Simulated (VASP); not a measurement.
A run of VASP 6.6.1 is set up as follows.

The input INCAR:

```
SYSTEM = WSe2
PREC = Accurate
ENCUT = 400
EDIFF = 1E-6
ISMEAR = 0
SIGMA = 0.03
LREAL = .FALSE.
LASPH = .TRUE.
NELM = 120
ALGO = Normal
ISIF = 2
LWAVE = .FALSE.
LCHARG = .FALSE.
LDIPOL = .TRUE.
IDIPOL = 3
DIPOL = 0.5 0.5 0.284
GGA = PS
IVDW = 12
NBANDS = 20
GGA_COMPAT = .FALSE.
NELMDL = -8
```

File KPOINTS:

```
Automatic mesh
0
G
  12 12 1
  0 0 0
```

The input POSCAR:

```
WSe2
1.0
    3.2404360993      0.0000000000      0.0000000000
   -1.6202180496      2.8062999813      0.0000000000
    0.0000000000      0.0000000000     30.5199999966
Se W
2 1
Direct
    0.6666666667      0.3333333333      0.2293367428
    0.6666666667      0.3333333333      0.3394705967
    0.3333333333      0.6666666667      0.2844036698
```

Potentials or basis: VASP PAW PBE potentials, release 64 (Se, W_sv).

Launch:

```console
$ cat potpaw_PBE.64/Se/POTCAR potpaw_PBE.64/W_sv/POTCAR > POTCAR
$ mpirun -np 1 vasp_std > vasp.out
```

Problem. Predict the band gap on the k mesh.

Solution. 1.65 eV (least direct gap 1.81 eV).

Problem. Estimate the largest force.

Solution. 0.066 eV/Å.

Forces on the atoms (eV/Å):
```
Se   0.000  0.000 -0.066
Se   0.000  0.000  0.066
W    0.000  0.000  0.000
```

Caveat: the PAW data sets were made with another functional, which shifts forces and pressure a little; spin-orbit coupling is left out, which moves the levels of the heavy elements.

The PBEsol+D3(BJ) single point behind this (3 atoms in its input) took 4.8 min on one MPI rank of Intel Xeon 8481C. The host was shared, so the time is rough.
